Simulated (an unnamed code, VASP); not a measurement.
**Two plane-wave programs on Ag**

```
Ag
1.0
     0.00000    1.99966    1.99966
     1.99966    0.00000    1.99966
     1.99966    1.99966    0.00000
Ag
1
Direct
  0.00000 0.00000 0.00000
```

Alike in both runs: task single point; functional LDA; k mesh 13 × 13 × 13; occupations methfessel-paxton of order 1, width 0.03 eV; no spin polarisation.

|  | VASP | unnamed code |
| --- | --- | --- |
| version | VASP 6.6.1 | unnamed code |
| potentials or method | VASP PAW LDA potentials, release 64 (Ag), cutoff 520 eV | plane waves (420 eV) with PAW, scalar-relativistic |
| valence electrons in the cell | 11 | 19 |

VASP gave:

| Item | Value |
| --- | --- |
| pressure (GPa) | 0.0 |

Q: What did the unnamed code give for the same quantities?

A: Pressure (GPa): -0.1.

LDA's correlation is that of Perdew and Zunger in VASP and of Perdew and Wang (1992) in the unnamed code. VASP's potentials hold 11 valence electrons a cell and the unnamed code's 19, so a difference there can come from the potentials and not from the codes.

How long it took:

- unnamed code: 0.83 s of wall time on 2 threads of an Intel Xeon 6975P-C (Granite Rapids), started by `dft run input.yaml --threads 2 --pin off --max-ram 5120MiB --backend cpu --events-out ev --progress --plain --runs-dir out`.

Each time is that of a single run on a shared host, so it is rough. A time includes anything else that the run computed. The unnamed code was a development build. These times show the scale of the cost.
